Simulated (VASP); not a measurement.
Input of a VASP 6.6.1 run:

The input INCAR:

```
SYSTEM = MgF2
ALGO = Normal
EDIFF = 1E-6
ENCUT = 600
GGA = PE
GGA_COMPAT = .False.
ISIF = 2
ISMEAR = 0
LASPH = .True.
LCHARG = .True.
LELF = .True.
LREAL = .False.
LVHAR = .True.
LWAVE = .False.
NBANDS = 15
NELM = 120
PREC = Accurate
SIGMA = 0.15
```

File KPOINTS:

```
k-points
0
Gamma
  5 5 5
  0 0 0
```

File POSCAR:

```
MgF2
1.0
   -1.7697383006      1.7697383006      2.5063752223
    1.7697383006     -1.7697383006      2.5063752223
    1.7697383006      1.7697383006     -2.5063752223
Mg F
1 2
Direct
    0.2369626482      0.2369626482      0.0000000000
    0.9819867159      0.4819867159      0.5000000000
    0.4819867159      0.9819867159      0.5000000000
```

Potentials or basis: VASP PAW PBE potentials, release 64 (Mg, F).

Command:

```bash
$ cat potpaw_PBE.64/Mg/POTCAR potpaw_PBE.64/F/POTCAR > POTCAR
$ mpirun -np 1 vasp_std > vasp.out
```

Task: Predict the pressure.

Result: -1.6 GPa.

Task: Predict the band gap on the k mesh.

Result: 6.17 eV, indirect (least direct gap 6.74 eV).

Task: What does it give for the largest force?

Result: 0.067 eV/Å.

Forces in eV/Å, atoms in the order of the input:
```
Mg   0.000  0.000 -0.067
F    0.000  0.000  0.034
F    0.000  0.000  0.034
```

Caveat: the k points lie up to 0.50 Å⁻¹ apart. As with any semilocal functional, this PBE gap is likely too small.

The PBE single point behind this (3 atoms in its input) needed 15 s of wall time on one MPI rank of Intel Xeon Platinum 8375C (Ice Lake). The host was shared, so the time is rough.
